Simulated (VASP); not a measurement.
# TiCo (Pm-3m) in VASP: notebook, part 2 of 2

VASP 6.6.1.

### Step 4. Relaxation of cell and atoms, PBEsol, collinear spin, ferromagnetic start, target pressure 2 GPa, at which the enthalpy is minimised

This run uses another cell than the first one, of 13.31 Å³/atom.

Contents of INCAR:

```
SYSTEM = TiCo
PREC = Accurate ; ENCUT = 600
EDIFF = 1E-6 ; ISMEAR = -1
SIGMA = 0.05 ; LREAL = .False.
LASPH = .True. ; NELM = 150
ALGO = Fast ; ISIF = 3
LWAVE = .False. ; LCHARG = .False.
ISPIN = 2 ; MAGMOM = 2 1
LORBIT = 11 ; LMAXMIX = 4
GGA = PS ; IBRION = 2
NSW = 60 ; EDIFFG = -0.01
PSTRESS = 20.0
```

Contents of KPOINTS:

```
regular mesh
0
Gamma
  9 9 9
  0 0 0
```

Contents of POSCAR:

```
TiCo
1.0
    2.9861109900      0.0000000000      0.0000000000
    0.0000000000      2.9861109900      0.0000000000
    0.0000000000      0.0000000000      2.9861109900
Co Ti
1 1
Direct
    0.5000000000      0.5000000000      0.5000000000
    0.0000000000      0.0000000000      0.0000000000
```

Run with:

```sh
cat potpaw_PBE.64/Co/POTCAR potpaw_PBE.64/Ti_sv/POTCAR > POTCAR
mpirun -np 1 vasp_std > vasp.out
```

Run time: 5.7 min. Hardware: 1 thread of Intel Xeon Platinum 8259CL at 2.50GHz (Skylake/Cascade Lake), shared host; peak memory 0.18 GiB.

It converged, with:

```yaml
Free_energy: -16.9155 eV
Relaxed_volume: 12.50 Å³/atom
Relaxed_cell: a = 2.924 Å, b = 2.924 Å, c = 2.924 Å, α = 90.00°, β = 90.00°, γ = 90.00°
Space_group_after_relaxing_to_0.1_Å: Pm-3m (No. 221)
Energy_change_on_relaxing_the_run_minimises_the_enthalpy: -18.3 meV/atom
Ionic_steps: 5
Pressure_after_relaxing: 2.1 GPa
Net_moment: 0.55 μB per cell
Site_moments: Co +0.59; Ti -0.02 μB
Valence_electrons_inside_the_program's_atomic_spheres: Co 8.40; Ti 10.38
```

The path:
```
step  energy change (eV)  largest force (eV/Å)  pressure (GPa)  volume (Å³)
   1              0.0000                0.0000           -8.65        26.63
   2              0.0745                0.0000           17.68        23.36
   3             -0.0381                0.0000            0.84        25.17
   4             -0.0370                0.0000            1.81        25.03
   5             -0.0366                0.0000            2.08        25.00
```

Final structure:
```cif
data_structure
_symmetry_space_group_name_H-M 'P 1'
_symmetry_Int_Tables_number 1
_cell_length_a 2.9240
_cell_length_b 2.9240
_cell_length_c 2.9240
_cell_angle_alpha 90.000
_cell_angle_beta 90.000
_cell_angle_gamma 90.000
_cell_volume 25.00
loop_
_atom_site_label
_atom_site_type_symbol
_atom_site_fract_x
_atom_site_fract_y
_atom_site_fract_z
_atom_site_occupancy
Co1 Co 0.50000 0.50000 0.50000 1
Ti1 Ti 0.00000 0.00000 0.00000 1
```

Levels at points of the mesh, in eV from the Fermi level:
Spin up:
```csv
k point,band 8,band 9,band 10,band 11,band 12,band 13
"(0.00, 0.00, 0.00)",-1.84,-1.84,-1.84,0.61,0.61,2.90
```
Spin down:
| k point | band 8 | band 9 | band 10 | band 11 | band 12 | band 13 |
| --- | --- | --- | --- | --- | --- | --- |
| (0.00, 0.00, 0.00) | -1.47 | -1.47 | -1.47 | 0.95 | 0.95 | 2.97 |

Caveat: the cell is relaxed towards a set pressure, so the run minimises the enthalpy, not the energy; the PAW data sets were made with another functional, which shifts forces and pressure a little.

### Step 5. Relaxation of cell and atoms, PBEsol, collinear spin, ferromagnetic start, target pressure 5 GPa, at which the enthalpy is minimised

This run uses another cell than the first one, of 13.31 Å³/atom.

Contents of INCAR:

```
SYSTEM = TiCo
ALGO = Fast ; EDIFF = 1E-7
EDIFFG = -0.01 ; ENCUT = 600
GGA = PS ; IBRION = 2
ISIF = 3 ; ISMEAR = -1
ISPIN = 2 ; LASPH = .TRUE.
LCHARG = .FALSE. ; LMAXMIX = 4
LORBIT = 11 ; LREAL = .FALSE.
LWAVE = .FALSE. ; MAGMOM = 2 1
NELM = 150 ; NSW = 60
PREC = Accurate ; PSTRESS = 50.0
SIGMA = 0.05
```

Contents of KPOINTS:

```
k-points
0
G
  9 9 9
  0 0 0
```

POSCAR is that of step 4.

Run with:

```sh
cat potpaw_PBE.64/Co/POTCAR potpaw_PBE.64/Ti_sv/POTCAR > POTCAR
mpirun -np 1 vasp_std > vasp.out
```

Run time: 11 min. Hardware: 1 thread of Intel Xeon Platinum 8259CL at 2.50GHz (Skylake/Cascade Lake), shared host; peak memory 0.19 GiB.

The run converged. Its results:

```yaml
Free_energy: -16.9080 eV
Relaxed_volume: 12.33 Å³/atom
Relaxed_cell: a = 2.911 Å, b = 2.911 Å, c = 2.911 Å, α = 90.00°, β = 90.00°, γ = 90.00°
Space_group_after_relaxing_to_0.1_Å: Pm-3m (No. 221)
Energy_change_on_relaxing_the_run_minimises_the_enthalpy: -24.1 meV/atom
Ionic_steps: 4
Pressure_after_relaxing: 4.9 GPa
Net_moment: 0.53 μB per cell
Site_moments: Co +0.57; Ti -0.01 μB
Valence_electrons_inside_the_program's_atomic_spheres: Co 8.43; Ti 10.40
```

Step by step:
| step | energy change (eV) | largest force (eV/Å) | pressure (GPa) | volume (Å³) |
| --- | --- | --- | --- | --- |
| 1 | 0.0000 | 0.0000 | -8.55 | 26.63 |
| 2 | 0.1689 | 0.0000 | 27.91 | 22.52 |
| 3 | -0.0420 | 0.0000 | 5.18 | 24.62 |
| 4 | -0.0483 | 0.0000 | 4.95 | 24.66 |

Final structure:
```
CELL_PARAMETERS angstrom
2.91053 0.00000 0.00000
0.00000 2.91053 0.00000
0.00000 0.00000 2.91053
ATOMIC_POSITIONS crystal
Co 0.50000 0.50000 0.50000
Ti 0.00000 0.00000 0.00000
```

Levels at points of the mesh, in eV from the Fermi level:
Spin up:
| k point | band 8 | band 9 | band 10 | band 11 | band 12 | band 13 |
| --- | --- | --- | --- | --- | --- | --- |
| (0.00, 0.00, 0.00) | -1.85 | -1.85 | -1.85 | 0.63 | 0.63 | 2.95 |
Spin down:
```csv
k point,band 6,band 7,band 8,band 9,band 10,band 11,band 12,band 13,band 14,band 15
"(0.00, 0.00, 0.00)",-4.07,-4.07,-1.50,-1.50,-1.50,0.96,0.96,3.02,3.02,3.02
```

Caveat: the cell is relaxed towards a set pressure, so the run minimises the enthalpy, not the energy; the PAW data sets were made with another functional, which shifts forces and pressure a little.

### Step 6. Relaxation of cell and atoms, PBEsol, collinear spin, ferromagnetic start, target pressure 10 GPa, at which the enthalpy is minimised

This run uses another cell than the first one, of 13.31 Å³/atom.

Contents of INCAR:

```
PREC = Accurate ; ENCUT = 600
EDIFF = 1E-6 ; ISMEAR = -1
SIGMA = 0.05 ; LREAL = F
LASPH = T ; NELM = 150
ALGO = Normal ; ISIF = 3
LWAVE = F ; LCHARG = F
ISPIN = 2 ; MAGMOM = 2 1
LORBIT = 11 ; LMAXMIX = 4
GGA = PS ; IBRION = 2
NSW = 60 ; EDIFFG = -0.01
PSTRESS = 100.0
```

Contents of KPOINTS:

```
Automatic mesh
0
Gamma
  9 9 9
```

POSCAR is that of step 5.

Potentials or basis: VASP PAW PBE potentials, release 64 (Co, Ti_sv).

Run with:

```sh
cat potpaw_PBE.64/Co/POTCAR potpaw_PBE.64/Ti_sv/POTCAR > POTCAR
mpirun -np 1 vasp_std > vasp.out
```

OUTCAR:

```text
PREC = Accurate
   ENCUT = 600
   EDIFF = 1E-6
   ISMEAR = -1
   LREAL = F
   LASPH = T
   NELM = 150
   ISIF = 3
   ISPIN = 2
   LORBIT = 11
   GGA = PS
   IBRION = 2
   NSW = 60
   EDIFFG = -0.01
   PSTRESS = 100.0

 ion  position               nearest neighbor table
   1  0.500  0.500  0.500-   2 2.59   2 2.59   2 2.59   2 2.59   2 2.59   2 2.59   2 2.59   2 2.59

   2  0.000  0.000  0.000-   1 2.59   1 2.59   1 2.59   1 2.59   1 2.59   1 2.59   1 2.59   1 2.59

  LATTYP: Found a simple cubic cell.
 ALAT       =     2.9861109900

  Lattice vectors:

 A1 = (   2.9861109900,   0.0000000000,   0.0000000000)
 A2 = (   0.0000000000,   2.9861109900,   0.0000000000)
 A3 = (   0.0000000000,   0.0000000000,   2.9861109900)

Analysis of symmetry for initial positions (statically):
=====================================================================
 Subroutine PRICEL returns:
 Original cell was already a primitive cell.

 Routine SETGRP: Setting up the symmetry group for a
 simple cubic supercell.

 Subroutine GETGRP returns: Found 48 space group operations
 (whereof 48 operations were pure point group operations)
 out of a pool of 48 trial point group operations.

The static configuration has the point symmetry O_h .

Analysis of symmetry for dynamics (positions and initial velocities):
=====================================================================
 Subroutine PRICEL returns:
[... 170 lines left out ...]
  free energy    TOTEN  =       -16.87894256 eV

  energy without entropy =      -16.86030073  energy(sigma->0) =      -16.86962165

 E-fermi :   9.7929     XC(G=0): -12.7324

 val. band max:        9.7649211060   @ k =   0.4444   0.3333   0.2222
 cond. band min:       9.8159127652   @ k =   0.4444   0.4444   0.2222
 fundamental gap:      0.0509916592
 Fermi energy:         9.7928720464

 spin component 1

 k-point     1 :       0.0000    0.0000    0.0000
  band No.  band energies     occupation
      1     -47.1518      1.00000
      2     -23.3437      1.00000
      3     -23.3437      1.00000
      4     -23.3437      1.00000
      5       2.0693      1.00000
      6       5.7069      1.00000
[... 1134 lines left out ...]
--------------------------------------- Ionic step        7  -------------------------------------------

 number of electron      21.0000009 magnetization       0.5041382

 Free energy of the ion-electron system (eV)
  ---------------------------------------------------
  ext. energy  EPLUGINS =         0.00000000
  ---------------------------------------------------
  free energy    TOTEN  =       -16.88194897 eV

  energy without entropy =      -16.86662859  energy(sigma->0) =      -16.87428878

 E-fermi :  11.1397     XC(G=0): -13.2810

 val. band max:       11.1288952981   @ k =   0.4444   0.4444   0.3333
 cond. band min:      11.1787891851   @ k =   0.3333   0.1111   0.1111
 fundamental gap:      0.0498938871
 Fermi energy:        11.1396961731

 spin component 1

 k-point     1 :       0.0000    0.0000    0.0000
  band No.  band energies     occupation
      1     -45.6639      1.00000
      2     -21.8200      1.00000
      3     -21.8200      1.00000
      4     -21.8200      1.00000
      5       3.0086      1.00000
      6       6.5902      1.00000
[... 940 lines left out ...]
  energy  without entropy=      -16.8666285913  energy(sigma->0) =      -16.87428878

  enthalpy is  TOTEN    =       -15.3782543765 eV   P V=        1.5036945901

 reached required accuracy - stopping structural energy minimisation

 total charge

# of ion       s       p       d       tot
------------------------------------------
    1        0.565   0.513   7.396   8.474
    2        2.273   6.217   1.955  10.445
--------------------------------------------------
tot          2.838   6.730   9.351  18.919

 magnetization (x)

# of ion       s       p       d       tot
------------------------------------------
    1        0.022  -0.003   0.507   0.527
    2       -0.001  -0.006   0.001  -0.007
--------------------------------------------------
tot          0.021  -0.009   0.508   0.520
```

OSZICAR:

```text
N       E                     dE             d eps       ncg     rms          rms(c)
DAV:   1     0.156392404473E+03    0.15639E+03   -0.11727E+04  2248   0.188E+03
DAV:   2    -0.103978184184E+02   -0.16679E+03   -0.16314E+03  2368   0.385E+02
[... 83 lines left out ...]
DAV:   3    -0.168819645083E+02    0.99708E-03   -0.49297E-03  3024   0.885E-01    0.584E-02
DAV:   4    -0.168819431330E+02    0.21375E-04   -0.10090E-04  3000   0.945E-02    0.240E-02
DAV:   5    -0.168819446987E+02   -0.15657E-05   -0.14441E-05  3288   0.218E-02    0.156E-02
DAV:   6    -0.168819464157E+02   -0.17170E-05   -0.21320E-06  2096   0.844E-03    0.122E-02
DAV:   7    -0.168819488750E+02   -0.24594E-05   -0.75121E-06  3080   0.189E-02    0.172E-03
DAV:   8    -0.168819489666E+02   -0.91509E-07   -0.73381E-07  1424   0.559E-03
   7 F= -.15378254E+02 E0= -.15370594E+02  d E =-.302282E-04  mag=     0.5041
```

CONTCAR:

```text
TiCo
   1.00000000000000
     2.8881743491096032    0.0000000000000000    0.0000000000000000
     0.0000000000000000    2.8881743491096032    0.0000000000000000
    -0.0000000000000000   -0.0000000000000000    2.8881743491096032
  Co              Ti
     1     1
Direct
     0.5000000000000000    0.5000000000000000    0.5000000000000000
     0.0000000000000000    0.0000000000000000    0.0000000000000000

  0.00000000E+00  0.00000000E+00  0.00000000E+00
  0.00000000E+00  0.00000000E+00  0.00000000E+00
```

It took 3 min on 1 thread of Intel Xeon Platinum 8259CL at 2.50GHz (Skylake/Cascade Lake), shared host; peak memory 0.18 GiB.

Results:

| Quantity | Value |
| --- | --- |
| Free energy | -16.8819 eV |
| Relaxed volume | 12.05 Å³/atom |
| Relaxed cell | a = 2.888 Å, b = 2.888 Å, c = 2.888 Å, α = 90.00°, β = 90.00°, γ = 90.00° |
| Space group after relaxing (to 0.1 Å) | Pm-3m (No. 221) |
| Energy change on relaxing (the run minimises the enthalpy) | -1.5 meV/atom |
| Ionic steps | 7 |
| Pressure after relaxing | 10.0 GPa |
| Net moment | 0.50 μB per cell |
| Site moments | Co +0.53; Ti -0.01 μB |
| Valence electrons inside the program's atomic spheres | Co 8.47; Ti 10.45 |

The path:
```csv
step,energy change (eV),largest force (eV/Å),pressure (GPa),volume (Å³)
1,0.0000,0.0000,-8.66,26.63
2,0.5203,0.0000,50.13,21.09
3,-0.0077,0.0000,9.32,24.17
4,-0.0040,0.0000,9.77,24.11
5,-0.0010,0.0000,10.25,24.06
6,-0.0047,0.0000,9.82,24.12
7,-0.0030,0.0000,9.98,24.09
```

Final structure:
```
Co Ti
1.0
     2.88817    0.00000    0.00000
     0.00000    2.88817    0.00000
     0.00000    0.00000    2.88817
Co Ti
1 1
Direct
  0.50000 0.50000 0.50000
  0.00000 0.00000 0.00000
```

Caveat: the cell is relaxed towards a set pressure, so the run minimises the enthalpy, not the energy; the PAW data sets were made with another functional, which shifts forces and pressure a little.

### Step 7. Overview

```tsv
task	cell	cutoff (eV)	gap on the mesh (eV)	pressure (GPa)	moment (μB)
single point	a = 2.938 Å, 2 atoms	520	none	-0.5	0.57
relaxation of cell and atoms	relaxed from a = 2.986 Å, 2 atoms	600	none	-0.1	0.57
relaxation of cell and atoms	relaxed to 2 GPa from a = 2.986 Å, 2 atoms	600	none	2.1	0.55
relaxation of cell and atoms	relaxed to 5 GPa from a = 2.986 Å, 2 atoms	600	none	4.9	0.53
relaxation of cell and atoms	relaxed to 10 GPa from a = 2.986 Å, 2 atoms	600	none	10.0	0.50
```

Alike in all rows: level PBEsol; potentials or basis VASP PAW PBE potentials, release 64 (Co, Ti_sv); spin collinear, ferromagnetic start; k mesh 9 × 9 × 9; smearing fermi-dirac 0.05 eV.

Caveats: the PAW data sets were made with another functional, which shifts forces and pressure a little; the cell is relaxed towards a set pressure, so the run minimises the enthalpy, not the energy (at least some runs).

Absolute energies hang on the potentials; compare differences alone.

The gap in the log of VASP goes by the Fermi energy; the results here count the filled bands.